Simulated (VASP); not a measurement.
Runs of VASP 6.6.1 on AlAs (zincblende type). The structure is that of space group F-43m (No. 216), or close to it. The cells are those of the table. 

| task | cell | gap on the mesh (eV) | pressure (GPa) |
| --- | --- | --- | --- |
| single point | a = 3.379 Å, angles 60.0°, 2 atoms | 0.12 | 111.9 |
| relaxation of cell and atoms | relaxed to 110 GPa from a = 3.380 Å, angles 60.0°, 2 atoms | 0.14 | 110.0 |
| relaxation of cell and atoms | relaxed to 110 GPa from a = 3.274 Å, angles 60.0°, 2 atoms | 0.14 | 110.0 |
| single point | a = 3.380 Å, angles 60.0°, 2 atoms | (a) | 111.6 |

Alike in all rows: level PBE; potentials or basis VASP PAW PBE potentials, release 64 (Al, As); no spin polarisation; k mesh 13 × 13 × 13; cutoff (eV) 500; smearing fermi-dirac 0.05 eV.

Question: Fill in the values left out.

Answer: (a) 0.13.

Caveats: semilocal functionals underestimate gaps, and a narrow one can read as zero; an odd mesh through Γ misses points on the zone boundary, where band edges can lie; the cell stands under pressure (at least some runs); the cell is relaxed towards a set pressure, so the run minimises the enthalpy, not the energy (at least some runs).

A k mesh can miss the band edges, and the runs leave out spin-orbit coupling on As.

Wall times with 2 atoms in the input: PBE single point (2 runs), 45 to 50 s each; PBE cell relaxation (2 runs), 90 s to 2.7 min each. They ran on one MPI rank of Intel Xeon 8259CL. Launch command: `mpirun -np 1 vasp_std > vasp.out`. The times give a sense of scale, and aren't a controlled comparison. The hosts were shared with other jobs, which can slow a run.
